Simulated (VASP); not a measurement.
Crystal: HfO2.

```
Hf O
1.0
     0.00000    2.51608    2.51608
     2.51608    0.00000    2.51608
     2.51608    2.51608    0.00000
Hf O
1 2
Direct
  0.00000 0.00000 0.00000
  0.75000 0.75000 0.75000
  0.25000 0.25000 0.25000
```

| Property | Result |
| --- | --- |
| Program | VASP 6.6.1 |
| Task | relaxation of cell and atoms |
| Functional | LDA |
| Potentials or basis | VASP PAW LDA potentials, release 64 (Hf_pv, O) |
| Cutoff | 600 eV |
| k mesh | 8 × 8 × 8 |
| Occupations | gaussian, width 0.02 eV |
| Spin | no spin polarisation |

At the start: pressure -8.4 GPa; volume 10.62 Å³/atom.

Question: Where does the relaxation end?

Answer: Over 6 steps the energy falls by 8.8 meV/atom and the volume is 10.29 Å³/atom (-3.1 %); space group Fm-3m (No. 225, to 0.1 Å) before and after.

The path:
| step | energy change (eV) | largest force (eV/Å) | pressure (GPa) | volume (Å³) |
| --- | --- | --- | --- | --- |
| 1 | 0.0000 | 0.0000 | -8.43 | 31.86 |
| 2 | 0.0484 | 0.0000 | 16.40 | 29.35 |
| 3 | -0.0265 | 0.0000 | -0.13 | 30.89 |
| 4 | -0.0265 | 0.0000 | 0.04 | 30.87 |
| 5 | -0.0265 | 0.0000 | -0.05 | 30.88 |
| 6 | -0.0265 | 0.0000 | 0.00 | 30.88 |

Final structure:
```
Hf O
1.0
     0.00000    2.49006    2.49006
     2.49006    0.00000    2.49006
     2.49006    2.49006    0.00000
Hf O
1 2
Direct
  0.00000 0.00000 0.00000
  0.75000 0.75000 0.75000
  0.25000 0.25000 0.25000
```

Time and hardware: the LDA cell relaxation behind this (3 atoms in its input) took 85 s of wall time on one MPI rank of Intel Xeon 8481C. The command was `mpirun -np 1 vasp_std > vasp.out`. The host was shared with other jobs, which can slow a run.
